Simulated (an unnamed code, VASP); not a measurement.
# C: VASP beside the unnamed code

The input INCAR:

```
SYSTEM = C
  PREC = Accurate
  ENCUT = 600
  EDIFF = 1E-6
  ISMEAR = 0
  SIGMA = 0.1
  LREAL = .FALSE.
  LASPH = .TRUE.
  NELM = 100
  ALGO = Normal
  ISIF = 3
  LWAVE = .FALSE.
  LCHARG = .FALSE.
  GGA = PE
  IBRION = 2
  NSW = 100
  EDIFFG = -0.005
```

The input KPOINTS:

```
Automatic mesh
0
G
  18 18 6
  0 0 0
```

The input POSCAR:

```
C
1.0
    2.4561701622      0.0000000000      0.0000000000
   -1.2280850811      2.1271057565      0.0000000000
    0.0000000000      0.0000000000      8.5238033600
C
2
Direct
    0.3333333300      0.6666666700      0.0000000000
    0.6666666700      0.3333333300      0.0000000000
```

Input for the unnamed code:

```yaml
crystal:
  lattice:
    - [2.4561701622, 0.0, 0.0]
    - [-1.2280850811, 2.1271057565, 0.0]
    - [0.0, 0.0, 8.52380336]
  atoms:
    - { symbol: C, position: [0.33333333, 0.66666667, 0.0] }
    - { symbol: C, position: [0.66666667, 0.33333333, 0.0] }
basis:
  ecutwfc: 420
kpoints:
  mp_grid: { grid: [18, 18, 6] }
hamiltonian:
  xc: pbe
scf:
  occupations: { method: gaussian, width: 0.1 }
output:
  forces: true
  stress: true
  eigenvalues: true
  write_density: true
  write_potential: true
  elf: true
  volumetric_format: npy
relax:
  adjacent_minimum: "off"
  f_tol: 0.005
  max_steps: 80
  cell: { stress_tol: 0.05 }
```

Alike in both runs: task relaxation of cell and atoms; functional PBE; k mesh 18 × 18 × 6; occupations gaussian, width 0.1 eV; no spin polarisation.

|  | VASP | unnamed code |
| --- | --- | --- |
| version | VASP 6.6.1 | unnamed code |
| potentials or method | VASP PAW PBE potentials, release 64 (C), cutoff 600 eV | scalar-relativistic, plane waves, PAW |
| valence electrons in the cell | 8 | 8 |

VASP gave:

| Property | Result |
| --- | --- |
| gap on the k mesh at the Fermi level, each at its own relaxed structure (eV) | none |
| relaxed volume (Å³/atom) | 11.71 |
| relaxed length of the cell vector where the two differ most in proportion (Å) | 4.444 |

Question: Which values does the unnamed code return?

Answer: gap on the k mesh at the Fermi level, each at its own relaxed structure (eV): none; relaxed volume (Å³/atom): 22.45; relaxed length of the cell vector where the two differ most in proportion (Å): 8.521.

A gap of «none» marks a metal or a gap that the smearing closes. One of these differences is far larger than is usual between the two programs; its cause wasn't traced. The unnamed code's warnings: xc potential rough in thin density.

Noted on VASP's run: the volume moved by over 15 %.

Run times:

- unnamed code: 14 s of wall time on 1 thread of an Intel Xeon at 2.7 GHz, started by `dft run input.yaml --threads 1 --pin off --max-ram 2560MiB --backend cpu --events-out ev --progress --plain --runs-dir out`.

Each run was timed once on a host shared with other jobs, which can slow it. The unnamed code's time covers its whole relaxation, of 4 steps. The unnamed code was a development build. These times show the scale of the cost.
